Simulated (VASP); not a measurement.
# Hf3Si2O (P6/mmm) in VASP: notebook

Runs on Hf3Si2O. Level: PBE. Tasks: single point.

Everything below comes from runs of VASP 6.6.1. Logs are shortened: lines on timing, memory, paths and dates and some standing lists are left out, and cuts for length are marked.

**1. The cell of the first run**

It takes space group P6/mmm (No. 191, hexagonal). Conventional cell: a = 6.452 Å, b = 6.452 Å, c = 3.718 Å, α = 90.00°, β = 90.00°, γ = 120.00°. Within 3.5 Å of Hf (site symmetry mmm) lie 4 Si at 2.63 Å and 4 Hf at 3.23 Å. Si (site symmetry -6m2) has 6 Hf at 2.63 Å within 3.5 Å. O (site symmetry 6/mmm) has 2 O at 3.72 Å and 12 Hf at 3.72 Å and 6 Si at 3.72 Å within 4.9 Å.

The cell was generated, and may not be a known phase.

**2. Single point, PBE**

INCAR

```
PREC     = Accurate       # precision mode
ENCUT    = 520            # plane-wave cutoff, eV
EDIFF    = 1E-6           # SCF threshold, eV
ISMEAR   = 0              # smearing method
SIGMA    = 0.1            # smearing width, eV
LREAL    = False          # projectors in reciprocal space
LASPH    = True           # aspherical terms in the spheres
NELM     = 80             # most SCF steps
ALGO     = Normal         # electronic algorithm
ISIF     = 2              # what is computed and relaxed
LWAVE    = False          # write WAVECAR
LCHARG   = False          # write CHGCAR
GGA      = PE             # functional
NBANDS   = 31             # bands
```

KPOINTS

```
regular mesh
0
Gamma
  3 3 6
```

POSCAR

```
Hf3Si2O
1.0
    6.4517447721      0.0000000000      0.0000000000
   -3.2258723860      5.5873748714      0.0000000000
    0.0000000000      0.0000000000      3.7179562061
Hf Si O
3 2 1
Direct
    0.5000000000      0.0000000000      0.5000000000
    0.0000000000      0.5000000000      0.5000000000
    0.5000000000      0.5000000000      0.5000000000
    0.3333333333      0.6666666667      0.0000000000
    0.6666666667      0.3333333333      0.0000000000
    0.0000000000      0.0000000000      0.0000000000
```

Potentials or basis: VASP PAW PBE potentials, release 64 (Hf_pv, Si, O).

On the command line:

```bash
$ cat potpaw_PBE.64/Hf_pv/POTCAR potpaw_PBE.64/Si/POTCAR potpaw_PBE.64/O/POTCAR > POTCAR
$ mpirun -np 1 vasp_std > vasp.out
```

OUTCAR:

```text
PREC = Accurate
   ENCUT = 520
   EDIFF = 1E-6
   ISMEAR = 0
   LREAL = False
   LASPH = True
   NELM = 80
   ISIF = 2
   GGA = PE

 ion  position               nearest neighbor table
   1  0.500  0.000  0.500-   4 2.63   5 2.63   4 2.63   5 2.63   3 3.23   3 3.23   2 3.23   2 3.23

   2  0.000  0.500  0.500-   4 2.63   5 2.63   4 2.63   5 2.63   3 3.23   3 3.23   1 3.23   1 3.23

   3  0.500  0.500  0.500-   4 2.63   5 2.63   4 2.63   5 2.63   1 3.23   1 3.23   2 3.23   2 3.23

   4  0.333  0.667  0.000-   1 2.63   1 2.63   2 2.63   2 2.63   3 2.63   3 2.63
   5  0.667  0.333  0.000-   1 2.63   1 2.63   2 2.63   2 2.63   3 2.63   3 2.63
   6  0.000  0.000  0.000-

  LATTYP: Found a hexagonal cell.
 ALAT       =     6.4517447721
 C/A-ratio  =     0.5762714331

  Lattice vectors:

 A1 = (   6.4517447721,   0.0000000000,   0.0000000000)
 A2 = (  -3.2258723860,   5.5873748714,   0.0000000000)
 A3 = (   0.0000000000,   0.0000000000,   3.7179562061)

Analysis of symmetry for initial positions (statically):
=====================================================================
 Subroutine PRICEL returns:
 Original cell was already a primitive cell.

 Routine SETGRP: Setting up the symmetry group for a
 hexagonal supercell.

 Subroutine GETGRP returns: Found 24 space group operations
 (whereof 24 operations were pure point group operations)
 out of a pool of 24 trial point group operations.

The static configuration has the point symmetry D_6h.

Analysis of symmetry for dynamics (positions and initial velocities):
=====================================================================
 Subroutine PRICEL returns:
 Original cell was already a primitive cell.

 Routine SETGRP: Setting up the symmetry group for a
 hexagonal supercell.

 Subroutine GETGRP returns: Found 24 space group operations
 (whereof 24 operations were pure point group operations)
 out of a pool of 24 trial point group operations.

The dynamic configuration has the point symmetry D_6h.

 Subroutine INISYM returns: Found 24 space group operations
 (whereof 24 operations are pure point group operations),
 and found     1 'primitive' translations

----------------------------------------------------------------------------------------

                                     Primitive cell

  volume of cell :     134.0261

  direct lattice vectors                    reciprocal lattice vectors
     6.451744772  0.000000000  0.000000000     0.154996832  0.089487463  0.000000000
    -3.225872386  5.587374871  0.000000000     0.000000000  0.178974925  0.000000000
     0.000000000  0.000000000  3.717956206     0.000000000  0.000000000  0.268964976

  length of vectors
     6.451744772  6.451744772  3.717956206     0.178974925  0.178974925  0.268964976

  position of ions in fractional coordinates (direct lattice)
     0.500000000  0.000000000  0.500000000
     0.000000000  0.500000000  0.500000000
     0.500000000  0.500000000  0.500000000
     0.333333333  0.666666667  0.000000000
     0.666666667  0.333333333  0.000000000
     0.000000000  0.000000000  0.000000000

  ion indices of the primitive-cell ions
   primitive index   ion index
                 1           1
                 2           2
                 3           3
                 4           4
                 5           5
                 6           6

----------------------------------------------------------------------------------------

 KPOINTS: regular mesh

Automatic generation of k-mesh.
 Grid dimensions read from file:
 generate k-points for:    3    3    6

 Generating k-lattice:

  Cartesian coordinates                     Fractional coordinates (reciprocal lattice)
     0.051665611  0.029829154  0.000000000     0.333333333  0.000000000  0.000000000
     0.000000000  0.059658308  0.000000000     0.000000000  0.333333333  0.000000000
     0.000000000  0.000000000  0.044827496     0.000000000  0.000000000  0.166666667

  Length of vectors
     0.059658308  0.059658308  0.044827496

  Shift w.r.t. Gamma in fractional coordinates (k-lattice)
     0.000000000  0.000000000  0.000000000

 Subroutine IBZKPT returns following result:
 ===========================================

 Found     12 irreducible k-points:

 Following reciprocal coordinates:
            Coordinates               Weight
  0.000000  0.000000  0.000000      1.000000
  0.333333 -0.000000  0.000000      6.000000
  0.333333  0.333333  0.000000      2.000000
  0.000000  0.000000  0.166667      2.000000
  0.333333 -0.000000  0.166667     12.000000
  0.333333  0.333333  0.166667      4.000000
  0.000000  0.000000  0.333333      2.000000
  0.333333 -0.000000  0.333333     12.000000
  0.333333  0.333333  0.333333      4.000000
  0.000000  0.000000  0.500000      1.000000
  0.333333 -0.000000  0.500000      6.000000
  0.333333  0.333333  0.500000      2.000000
   k-points           NKPTS =     12   k-points in BZ     NKDIM =     12   number of bands    NBANDS=     31
   number of dos      NEDOS =    301   number of ions     NIONS =      6
   total plane-waves  NPLWV =  64512
   dimension x,y,z NGX =    48 NGY =   48 NGZ =   28
   dimension x,y,z NGXF=    96 NGYF=   96 NGZF=   56
   ions per type =               3   2   1
   NGX,Y,Z   is equivalent  to a cutoff of  12.37, 12.37, 12.52 a.u.
   NGXF,Y,Z  is equivalent  to a cutoff of  24.74, 24.74, 25.04 a.u.
 SYSTEM =  unknown system
   PREC   = accura    normal or accurate (medium, high low for compatibility)
   ISTART =      0    job   : 0-new  1-cont  2-samecut
   ICHARG =      2    charge: 1-file 2-atom 10-const
   ISPIN  =      1    spin polarized calculation?
   LNONCOLLINEAR =      F non collinear calculations
   LSORBIT =      F    spin-orbit coupling
   LASPH  =      T    aspherical Exc in radial PAW
   ENCUT  =  520.0 eV  38.22 Ry    6.18 a.u.  12.00 12.00  6.91*2*pi/ulx,y,z
   NELM   =     80;   NELMIN=  2; NELMDL= -5     # of ELM steps
   EDIFF  = 0.1E-05   stopping-criterion for ELM
   LREAL  =      F    real-space projection
   EDIFFG = 0.1E-04   stopping-criterion for IOM
   NSW    =      0    number of steps for IOM
   IBRION =     -1    ionic relax: 0-MD 1-quasi-New 2-CG
   NFREE  =      0    steps in history (QN), initial steepest desc. (CG)
   ISIF   =      2    stress and relaxation
   ISYM   =      2    0-nonsym 1-usesym 2-fastsym
   POTIM  = 0.5000    time-step for ionic-motion
   TEBEG  =    0.0;   TEEND  =   0.0 temperature during run
   PSTRESS=    0.0 pullay stress
   NELECT =      44.0000    total number of electrons
   NUPDOWN=      -1.0000    fix difference up-down
   EMIN   =  10.00;   EMAX   =-10.00  energy-range for DOS
   EFERMI =   0.00;   METHOD = LEGACY
   ISMEAR =     0;   SIGMA  =   0.10  broadening in eV -4-tet -1-fermi 0-gaus
   EFERMI_NEDOS =   21; number of points for ismear=-14 and -15
   IALGO  =     38    algorithm
   IMIX   =      4    mixing-type and parameters
     AMIX     =   0.40;   BMIX     =  1.00
     AMIX_MAG =   1.60;   BMIX_MAG =  1.00
  volume/ion in A,a.u.               =      22.34       150.74
  Fermi-wavevector in a.u.,A,eV,Ry     =   1.129352  2.134166 17.353358  1.275436
  Thomas-Fermi vector in A             =   2.266045
   LORBIT       =      0    0 simple, 1 ext, 2 COOP (PROOUT), +10 PAW based schemes
   GGA     = PE    functional components
   LHFCALC =     F    Hartree Fock is set to
   AEXX    =    0.0000 exact exchange contribution
   IVDW    =     0    specifies the selected vdW correction
   LEPSILON=     F    determine dielectric tensor
   LRPA    =     F    only Hartree local field effects (RPA)
 non-spin polarized calculation
 Gauss-broadening in eV      SIGMA  =   0.10
  energy-cutoff  :      520.00
  volume of cell :      134.03
 maximum number of plane-waves:      3636
 NGX is ok and might be reduce to    48

 number of electron      44.0000000 magnetization

 Free energy of the ion-electron system (eV)
  ---------------------------------------------------
  ext. energy  EPLUGINS =         0.00000000
  ---------------------------------------------------
  free energy    TOTEN  =       -43.38967129 eV

  energy without entropy =      -43.36752528  energy(sigma->0) =      -43.37859828

 E-fermi :   3.1187     XC(G=0):  -9.7762

 val. band max:        3.0896600881   @ k =   0.3333  -0.0000   0.0000
 cond. band min:       3.1966075375   @ k =   0.3333   0.3333   0.5000
 fundamental gap:      0.1069474494
 Fermi energy:         3.1186518364

 k-point     1 :       0.0000    0.0000    0.0000
  band No.  band energies     occupation
      1     -27.8824      2.00000
      2     -27.8824      2.00000
      3     -27.7384      2.00000
      4     -27.6932      2.00000
      5     -27.5574      2.00000
      6     -27.4953      2.00000
[... 23 lines left out ...]
     30       6.5671      0.00000
     31       6.5671      0.00000

 k-point     2 :       0.3333   -0.0000    0.0000
  band No.  band energies     occupation
      1     -27.8766      2.00000
      2     -27.8350      2.00000
      3     -27.7317      2.00000
      4     -27.6398      2.00000
      5     -27.5443      2.00000
      6     -27.5085      2.00000
[... 23 lines left out ...]
     30       6.3706      0.00000
     31       6.8022      0.00000

 k-point     3 :       0.3333    0.3333    0.0000
  band No.  band energies     occupation
      1     -27.8599      2.00000
      2     -27.7895      2.00000
      3     -27.7895      2.00000
      4     -27.5264      2.00000
      5     -27.5264      2.00000
      6     -27.5037      2.00000
[... 295 lines left out ...]
     30       6.2197      0.00000
     31       6.4624      0.00000

 k-point    12 :       0.3333    0.3333    0.5000
  band No.  band energies     occupation
      1     -27.8519      2.00000
      2     -27.7821      2.00000
      3     -27.7821      2.00000
      4     -27.6241      2.00000
      5     -27.6241      2.00000
      6     -27.5848      2.00000
[... 23 lines left out ...]
     30       5.2671      0.00000
     31       6.2403      0.00000

------------------------ aborting loop because EDIFF is reached ----------------------------------------

  FORCE on cell =-STRESS in cart. coord.  units (eV):
  Direction    XX          YY          ZZ          XY          YZ          ZX
  --------------------------------------------------------------------------------------
  -------------------------------------------------------------------------------------
  Total       -0.2888426     -0.2888426     -0.1709477     -0.0000000      0.0000000      0.0000000
  in kB       -3.4528882     -3.4528882     -2.0435466     -0.0000000      0.0000000      0.0000000
  external PRESSURE =      -2.9831077 kB  Pullay stress =       0.0000000 kB

 VOLUME and BASIS-vectors are now :
 -----------------------------------------------------------------------------
  energy-cutoff  :      520.00
  volume of cell :      134.03
      direct lattice vectors                 reciprocal lattice vectors
     6.451744772  0.000000000  0.000000000     0.154996832  0.089487463  0.000000000
    -3.225872386  5.587374871  0.000000000     0.000000000  0.178974925  0.000000000
     0.000000000  0.000000000  3.717956206     0.000000000  0.000000000  0.268964976

 POSITION                                       TOTAL-FORCE (eV/Angst)
 -----------------------------------------------------------------------------------
      3.22587      0.00000      1.85898        -0.000000      0.000000      0.000000
     -1.61294      2.79369      1.85898        -0.000000      0.000000      0.000000
      1.61294      2.79369      1.85898        -0.000000      0.000000      0.000000
     -0.00000      3.72492      0.00000         0.000000      0.000000      0.000000
      3.22587      1.86246      0.00000        -0.000000      0.000000     -0.000000
      0.00000      0.00000      0.00000        -0.000000      0.000000      0.000000
 -----------------------------------------------------------------------------------
    total drift:                               -0.000000      0.000000     -0.000000

  FREE ENERGIE OF THE ION-ELECTRON SYSTEM (eV)
  ---------------------------------------------------
  free  energy   TOTEN  =       -43.3896712874 eV

  energy  without entropy=      -43.3675252791  energy(sigma->0) =      -43.37859828
```

Wall time 31 s (1 thread of Intel Xeon 6975P-C (Granite Rapids), shared host); peak memory 0.26 GiB.

Results:

* Free energy: -43.3897 eV
* Pressure: -0.3 GPa
* Band gap on the k mesh: zero (bands 22 and 23 overlap by 0.72 eV)

Levels at points of the mesh, in eV from the Fermi level:
```tsv
k point	band 19	band 20	band 21	band 22	band 23	band 24	band 25	band 26
(0.00, 0.00, 0.00)	-0.52	-0.42	-0.42	-0.29	0.94	0.94	1.23	1.23
(0.00, 0.00, 0.50)	-0.99	-0.72	-0.72	-0.31	-0.31	1.07	1.95	1.95
```

Caveat: the k points lie up to 0.37 Å⁻¹ apart, too coarse for converged energies and pressures of a metal; spin-orbit coupling is left out, which moves the levels of the heavy elements.

(Continued in part 2 of 2.)

The gap in the log of VASP goes by the Fermi energy; the results here count the filled bands.